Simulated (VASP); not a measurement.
# Tm (Pm-3m) in VASP: a series of runs

Tm is run at these levels: PBE; tasks: single point.

All numbers are computed with VASP 6.6.1; they aren't measurements. Logs are shortened: lines on timing, memory, paths and dates and some standing lists are left out, and cuts for length are marked.

### 1 The cell of the first run

Symmetry: Pm-3m, No. 221, cubic system. The conventional cell has a = 3.335 Å, b = 3.335 Å, c = 3.335 Å, α = 90.00°, β = 90.00°, γ = 90.00°. Tm (site symmetry m-3m) has 6 Tm at 3.34 Å within 4.4 Å.

This isn't the form of Tm at room conditions, which is hcp.

### 2 Single point, PBE, collinear spin, ferromagnetic start

The input, INCAR:

```
SYSTEM = Tm
ALGO = Normal ; EDIFF = 1E-7
ENCUT = 520 ; GGA = PE
ISIF = 2 ; ISMEAR = -1
ISPIN = 2 ; LASPH = .TRUE.
LCHARG = .FALSE. ; LMAXMIX = 6
LORBIT = 11 ; LREAL = .FALSE.
LWAVE = .FALSE. ; MAGMOM = 2
NBANDS = 22 ; NELM = 150
PREC = Accurate ; SIGMA = 0.03
```

The input, KPOINTS:

```
k-points
0
G
  11 11 11
  0 0 0
```

The input, POSCAR:

```
Tm
1.0
    3.3354553392      0.0000000000      0.0000000000
    0.0000000000      3.3354553392      0.0000000000
    0.0000000000      0.0000000000      3.3354553392
Tm
1
Direct
    0.0000000000      0.0000000000      0.0000000000
```

Potentials or basis: VASP PAW PBE potentials, release 64 (Tm).

Started as:

```console
> cat potpaw_PBE.64/Tm/POTCAR > POTCAR
> mpirun -np 1 vasp_std > vasp.out
```

OUTCAR:

```text
SYSTEM = Tm
   EDIFF = 1E-7
   ENCUT = 520
   GGA = PE
   ISIF = 2
   ISMEAR = -1
   ISPIN = 2
   LASPH = .TRUE.
   LORBIT = 11
   LREAL = .FALSE.
   NELM = 150
   PREC = Accurate

 ion  position               nearest neighbor table
   1  0.000  0.000  0.000-

  LATTYP: Found a simple cubic cell.
 ALAT       =     3.3354553392

  Lattice vectors:

 A1 = (   3.3354553392,   0.0000000000,   0.0000000000)
 A2 = (   0.0000000000,   3.3354553392,   0.0000000000)
 A3 = (   0.0000000000,   0.0000000000,   3.3354553392)

Analysis of symmetry for initial positions (statically):
=====================================================================
 Subroutine PRICEL returns:
 Original cell was already a primitive cell.

 Routine SETGRP: Setting up the symmetry group for a
 simple cubic supercell.

 Subroutine GETGRP returns: Found 48 space group operations
 (whereof 48 operations were pure point group operations)
 out of a pool of 48 trial point group operations.

The static configuration has the point symmetry O_h .

Analysis of symmetry for dynamics (positions and initial velocities):
=====================================================================
 Subroutine PRICEL returns:
 Original cell was already a primitive cell.

 Routine SETGRP: Setting up the symmetry group for a
 simple cubic supercell.

 Subroutine GETGRP returns: Found 48 space group operations
 (whereof 48 operations were pure point group operations)
 out of a pool of 48 trial point group operations.

The dynamic configuration has the point symmetry O_h .

Analysis of structural, dynamic, and magnetic symmetry:
=====================================================================
 Subroutine PRICEL returns:
 Original cell was already a primitive cell.

 Routine SETGRP: Setting up the symmetry group for a
 simple cubic supercell.

 Subroutine GETGRP returns: Found 48 space group operations
 (whereof 48 operations were pure point group operations)
 out of a pool of 48 trial point group operations.

The overall configuration has the point symmetry O_h .

 Subroutine INISYM returns: Found 48 space group operations
 (whereof 48 operations are pure point group operations),
 and found     1 'primitive' translations

----------------------------------------------------------------------------------------

                                     Primitive cell

  volume of cell :      37.1078

  direct lattice vectors                    reciprocal lattice vectors
     3.335455339  0.000000000  0.000000000     0.299809141  0.000000000  0.000000000
     0.000000000  3.335455339  0.000000000     0.000000000  0.299809141  0.000000000
     0.000000000  0.000000000  3.335455339     0.000000000  0.000000000  0.299809141

  length of vectors
     3.335455339  3.335455339  3.335455339     0.299809141  0.299809141  0.299809141

  position of ions in fractional coordinates (direct lattice)
     0.000000000  0.000000000  0.000000000

  ion indices of the primitive-cell ions
   primitive index   ion index
                 1           1

----------------------------------------------------------------------------------------

 KPOINTS: k-points

Automatic generation of k-mesh.
 Grid dimensions read from file:
 generate k-points for:   11   11   11

 Generating k-lattice:

  Cartesian coordinates                     Fractional coordinates (reciprocal lattice)
     0.027255376  0.000000000  0.000000000     0.090909091  0.000000000  0.000000000
     0.000000000  0.027255376  0.000000000     0.000000000  0.090909091  0.000000000
     0.000000000  0.000000000  0.027255376     0.000000000  0.000000000  0.090909091

  Length of vectors
     0.027255376  0.027255376  0.027255376

  Shift w.r.t. Gamma in fractional coordinates (k-lattice)
     0.000000000  0.000000000  0.000000000

 Subroutine IBZKPT returns following result:
 ===========================================

 Found     56 irreducible k-points:

 Following reciprocal coordinates:
            Coordinates               Weight
  0.000000  0.000000  0.000000      1.000000
  0.090909  0.000000  0.000000      6.000000
  0.181818  0.000000  0.000000      6.000000
  0.272727  0.000000  0.000000      6.000000
  0.363636  0.000000  0.000000      6.000000
  0.454545  0.000000  0.000000      6.000000
[... 16 lines left out ...]
  0.181818  0.090909  0.090909     24.000000
  0.272727  0.090909  0.090909     24.000000
 [... further k-points ...]
   k-points           NKPTS =     56   k-points in BZ     NKDIM =     56   number of bands    NBANDS=     22
   number of dos      NEDOS =    301   number of ions     NIONS =      1
   total plane-waves  NPLWV =  21952
   dimension x,y,z NGX =    28 NGY =   28 NGZ =   28
   dimension x,y,z NGXF=    56 NGYF=   56 NGZF=   56
   ions per type =               1
   NGX,Y,Z   is equivalent  to a cutoff of  13.96, 13.96, 13.96 a.u.
   NGXF,Y,Z  is equivalent  to a cutoff of  27.91, 27.91, 27.91 a.u.
 SYSTEM =  Tm
   PREC   = accura    normal or accurate (medium, high low for compatibility)
   ISTART =      0    job   : 0-new  1-cont  2-samecut
   ICHARG =      2    charge: 1-file 2-atom 10-const
   ISPIN  =      2    spin polarized calculation?
   LNONCOLLINEAR =      F non collinear calculations
   LSORBIT =      F    spin-orbit coupling
   LASPH  =      T    aspherical Exc in radial PAW
   ENCUT  =  520.0 eV  38.22 Ry    6.18 a.u.   6.20  6.20  6.20*2*pi/ulx,y,z
   NELM   =    150;   NELMIN=  2; NELMDL= -5     # of ELM steps
   EDIFF  = 0.1E-06   stopping-criterion for ELM
   LREAL  =      F    real-space projection
   EDIFFG = 0.1E-05   stopping-criterion for IOM
   NSW    =      0    number of steps for IOM
   IBRION =     -1    ionic relax: 0-MD 1-quasi-New 2-CG
   NFREE  =      0    steps in history (QN), initial steepest desc. (CG)
   ISIF   =      2    stress and relaxation
   ISYM   =      2    0-nonsym 1-usesym 2-fastsym
   POTIM  = 0.5000    time-step for ionic-motion
   TEBEG  =    0.0;   TEEND  =   0.0 temperature during run
   PSTRESS=    0.0 pullay stress
   NELECT =      23.0000    total number of electrons
   NUPDOWN=      -1.0000    fix difference up-down
   EMIN   =  10.00;   EMAX   =-10.00  energy-range for DOS
   EFERMI =   0.00;   METHOD = LEGACY
   ISMEAR =    -1;   SIGMA  =   0.03  broadening in eV -4-tet -1-fermi 0-gaus
   EFERMI_NEDOS =   21; number of points for ismear=-14 and -15
   IALGO  =     38    algorithm
   IMIX   =      4    mixing-type and parameters
     AMIX     =   0.40;   BMIX     =  1.00
     AMIX_MAG =   1.60;   BMIX_MAG =  1.00
  volume/ion in A,a.u.               =      37.11       250.42
  Fermi-wavevector in a.u.,A,eV,Ry     =   1.395819  2.637715 26.508361  1.948310
  Thomas-Fermi vector in A             =   2.519233
   LORBIT       =     11    0 simple, 1 ext, 2 COOP (PROOUT), +10 PAW based schemes
   GGA     = PE    functional components
   LHFCALC =     F    Hartree Fock is set to
   AEXX    =    0.0000 exact exchange contribution
   IVDW    =     0    specifies the selected vdW correction
   LEPSILON=     F    determine dielectric tensor
   LRPA    =     F    only Hartree local field effects (RPA)
 spin polarized calculation
  energy-cutoff  :      520.00
  volume of cell :       37.11
 maximum number of plane-waves:      1021
 NGX is ok and might be reduce to    28
   NGX = 13   NGY = 13   NGZ = 13

 number of electron      23.0000008 magnetization       1.2477172

 Free energy of the ion-electron system (eV)
  ---------------------------------------------------
  ext. energy  EPLUGINS =         0.00000000
  ---------------------------------------------------
  free energy    TOTEN  =        -3.55022801 eV

  energy without entropy =       -3.53495775  energy(sigma->0) =       -3.54259288

 E-fermi :   1.4713     XC(G=0):  -9.2967

 val. band max:        1.4712426702   @ k =   0.4545   0.0909   0.0000
 cond. band min:       1.4730412100   @ k =   0.4545   0.4545   0.0000
 fundamental gap:      0.0017985398
 Fermi energy:         1.4713403500

 spin component 1

 k-point     1 :       0.0000    0.0000    0.0000
  band No.  band energies     occupation
      1     -49.2342      1.00000
      2     -22.2794      1.00000
      3     -22.2794      1.00000
      4     -22.2794      1.00000
      5      -3.3501      1.00000
      6      -0.6355      1.00000
[... 14 lines left out ...]
     21      14.4833      0.00000
     22      17.5296      0.00000

 k-point     2 :       0.0909    0.0000    0.0000
  band No.  band energies     occupation
      1     -49.2321      1.00000
      2     -22.3226      1.00000
      3     -22.2758      1.00000
      4     -22.2758      1.00000
      5      -3.1929      1.00000
      6      -0.6369      1.00000
[... 14 lines left out ...]
     21      15.2030      0.00000
     22      16.4379      0.00000

 k-point     3 :       0.1818    0.0000    0.0000
  band No.  band energies     occupation
      1     -49.2265      1.00000
      2     -22.4368      1.00000
      3     -22.2659      1.00000
      4     -22.2659      1.00000
      5      -2.7472      1.00000
      6      -0.6407      1.00000
[... 14 lines left out ...]
     21      14.8772      0.00000
     22      15.9660      0.00000
[... 476 lines left out ...]
 k-point    23 :       0.1818    0.0909    0.0909
  band No.  band energies     occupation
      1     -49.2224      1.00000
      2     -22.4286      1.00000
      3     -22.3068      1.00000
      4     -22.3025      1.00000
      5      -2.4389      1.00000
      6      -0.6441      1.00000
[... 14 lines left out ...]
     21      15.4665      0.00000
     22      17.3993      0.00000

 k-point    24 :       0.2727    0.0909    0.0909
  band No.  band energies     occupation
      1     -49.2150      1.00000
      2     -22.5731      1.00000
      3     -22.2933      1.00000
      4     -22.2892      1.00000
      5      -1.7806      1.00000
      6      -0.6496      1.00000
[... 14 lines left out ...]
     21      14.5352      0.00000
     22      17.9902      0.00000

 [... further k-points ...]

 spin component 2

 k-point     1 :       0.0000    0.0000    0.0000
  band No.  band energies     occupation
      1     -48.6999      1.00000
      2     -21.9000      1.00000
      3     -21.9000      1.00000
      4     -21.9000      1.00000
      5      -3.2718      1.00000
      6       0.8886      1.00000
[... 14 lines left out ...]
     21      14.5778      0.00000
     22      17.6063      0.00000

 k-point     2 :       0.0909    0.0000    0.0000
  band No.  band energies     occupation
      1     -48.6977      1.00000
      2     -21.9452      1.00000
      3     -21.8962      1.00000
      4     -21.8962      1.00000
      5      -3.1135      1.00000
      6       0.8799      1.00000
[... 14 lines left out ...]
     21      15.2995      0.00000
     22      16.5076      0.00000

 k-point     3 :       0.1818    0.0000    0.0000
  band No.  band energies     occupation
      1     -48.6918      1.00000
      2     -22.0645      1.00000
      3     -21.8861      1.00000
      4     -21.8861      1.00000
      5      -2.6659      1.00000
      6       0.8598      1.00000
[... 14 lines left out ...]
     21      14.9466      0.00000
     22      16.0558      0.00000
[... 476 lines left out ...]
 k-point    23 :       0.1818    0.0909    0.0909
  band No.  band energies     occupation
      1     -48.6874      1.00000
      2     -22.0560      1.00000
      3     -21.9288      1.00000
      4     -21.9244      1.00000
      5      -2.3546      1.00000
      6       0.8643      1.00000
[... 14 lines left out ...]
     21      15.5463      0.00000
     22      17.4997      0.00000

 k-point    24 :       0.2727    0.0909    0.0909
  band No.  band energies     occupation
      1     -48.6798      1.00000
      2     -22.2068      1.00000
      3     -21.9150      1.00000
      4     -21.9106      1.00000
      5      -1.6955      1.00000
      6       0.8434      1.00000
[... 14 lines left out ...]
     21      14.6318      0.00000
     22      18.0897      0.00000

 [... further k-points ...]

------------------------ aborting loop because EDIFF is reached ----------------------------------------

  FORCE on cell =-STRESS in cart. coord.  units (eV):
  Direction    XX          YY          ZZ          XY          YZ          ZX
  --------------------------------------------------------------------------------------
  -------------------------------------------------------------------------------------
  Total       -0.0160726     -0.0160726     -0.0160726     -0.0000000     -0.0000000     -0.0000000
  in kB       -0.6939530     -0.6939530     -0.6939530     -0.0000000     -0.0000000     -0.0000000
  external PRESSURE =      -0.6939530 kB  Pullay stress =       0.0000000 kB

 VOLUME and BASIS-vectors are now :
 -----------------------------------------------------------------------------
  energy-cutoff  :      520.00
  volume of cell :       37.11
      direct lattice vectors                 reciprocal lattice vectors
     3.335455339  0.000000000  0.000000000     0.299809141  0.000000000  0.000000000
     0.000000000  3.335455339  0.000000000     0.000000000  0.299809141  0.000000000
     0.000000000  0.000000000  3.335455339     0.000000000  0.000000000  0.299809141

 POSITION                                       TOTAL-FORCE (eV/Angst)
 -----------------------------------------------------------------------------------
      0.00000      0.00000      0.00000         0.000000      0.000000      0.000000
 -----------------------------------------------------------------------------------
    total drift:                               -0.000000      0.000000     -0.000000

  FREE ENERGIE OF THE ION-ELECTRON SYSTEM (eV)
  ---------------------------------------------------
  free  energy   TOTEN  =        -3.5502280135 eV

  energy  without entropy=       -3.5349577536  energy(sigma->0) =       -3.54259288

 total charge

# of ion       s       p       d       f       tot
--------------------------------------------------
    1        2.202   5.938   0.326  12.578  21.044

 magnetization (x)

# of ion       s       p       d       f       tot
--------------------------------------------------
    1        0.001  -0.010   0.008   1.201   1.200
```

Wall time 84 s (1 thread of Intel Xeon 6975P-C (Granite Rapids), shared host); peak memory 0.23 GiB.

Results:

```
Free energy                                           : -3.5502 eV
Pressure                                              : -0.1 GPa
Net moment                                            : 1.25 μB per cell
Site moments                                          : Tm +1.20 μB
Valence electrons inside the program's atomic spheres : Tm 21.04
```

Caveat: the magnetic or orbital state may not be the lowest; spin-orbit coupling is left out, which moves the levels of the heavy elements; semilocal functionals describe open f shells poorly, which spoils levels, moments and volumes. The state reached can hang on the start; a lower one may exist.

### 3 Single point, PBE, collinear spin, ferromagnetic start

The input, INCAR:

```
PREC = Accurate
ENCUT = 520
EDIFF = 1E-6
ISMEAR = -1
SIGMA = 0.03
LREAL = F
LASPH = T
NELM = 150
ALGO = Normal
ISIF = 2
LWAVE = F
LCHARG = T
ISPIN = 2
MAGMOM = 2
LORBIT = 11
LMAXMIX = 6
GGA = PE
LELF = T
LVHAR = T
NBANDS = 22
```

The input, KPOINTS:

```
Automatic mesh
0
Gamma
  11 11 11
```

POSCAR is that of step 2.

Potentials or basis: VASP PAW PBE potentials, release 64 (Tm).

Started as:

```console
> cat potpaw_PBE.64/Tm/POTCAR > POTCAR
> mpirun -np 1 vasp_std > vasp.out
```

Run time: 80 s. Hardware: 1 thread of Intel Xeon 6975P-C (Granite Rapids), shared host; peak memory 0.23 GiB.

It converged, with:

```yaml
Free_energy: -3.5502 eV
Pressure: -0.1 GPa
Net_moment: 1.25 μB per cell
Site_moments: Tm +1.20 μB
Valence_electrons_inside_the_program's_atomic_spheres: Tm 21.04
```

Levels at points of the mesh, in eV from the Fermi level:
Spin up:
```tsv
k point	band 8	band 9	band 10	band 11	band 12	band 13	band 14	band 15	band 16	band 17
(0.00, 0.00, 0.00)	-1.12	-1.12	-1.04	-1.04	-1.04	0.46	0.46	6.45	6.45	6.45
```
Spin down:
```
           k point  band 9  band 10  band 11  band 12  band 13  band 14
(0.00, 0.00, 0.00)   -0.10    -0.10    -0.10     0.23     0.45     0.45
```

Caveat: the magnetic or orbital state may not be the lowest; spin-orbit coupling is left out, which moves the levels of the heavy elements; semilocal functionals describe open f shells poorly, which spoils levels, moments and volumes.
